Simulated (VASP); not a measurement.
Here is a VASP 6.6.1 calculation.

The input INCAR:

```
PREC     = Accurate       # precision mode
ENCUT    = 600            # plane-wave cutoff, eV
EDIFF    = 1E-6           # SCF threshold, eV
ISMEAR   = 0              # smearing method
SIGMA    = 0.1            # smearing width, eV
LREAL    = F              # projectors in reciprocal space
LASPH    = T              # aspherical terms in the spheres
NELM     = 200            # most SCF steps
ALGO     = Normal         # electronic algorithm
ISIF     = 2              # what is computed and relaxed
LWAVE    = F              # write WAVECAR
LCHARG   = T              # write CHGCAR
GGA      = PE             # functional
LELF     = T              # ELF
LVHAR    = T            
NBANDS   = 14             # bands
GGA_COMPAT= F            
LMAXMIX  = 6              # l up to which the mixer works
```

The input KPOINTS:

```
Automatic mesh
0
Gamma
  6 6 6
```

File POSCAR:

```
ErO
1.0
    0.0000000000      2.5984465224      2.5984465224
    2.5984465224      0.0000000000      2.5984465224
    2.5984465224      2.5984465224      0.0000000000
Er O
1 1
Direct
    0.7500000000      0.7500000000      0.7500000000
    0.0000000000      0.0000000000      0.0000000000
```

Potentials or basis: VASP PAW PBE potentials, release 64 (Er_3, O), 4f in core.

Launch:

```sh
$ cat potpaw_PBE.64/Er_3/POTCAR potpaw_PBE.64/O/POTCAR > POTCAR
$ mpirun -np 1 vasp_std > vasp.out
```

Q: Estimate the band gap on the k mesh.

A: Zero (an odd number of electrons rules out a gap without spin polarisation).

Q: Predict the pressure.

A: 1.4 GPa.

Caveat: spin-orbit coupling is left out, which moves the levels of the heavy elements; the 4f electrons are frozen in the core, so they carry no moment and show no levels; an odd number of electrons without spin polarisation forces a metal; a magnetic or distorted state may lie lower; the run has no spin polarisation. Spin polarisation is off, so any magnetic state and its effect on volume and gap are missing.

The PBE single point behind this (2 atoms in its input) took 7.8 s of wall time on one MPI rank of Intel Xeon 6975P-C (Granite Rapids). The host was shared, so the time is rough.
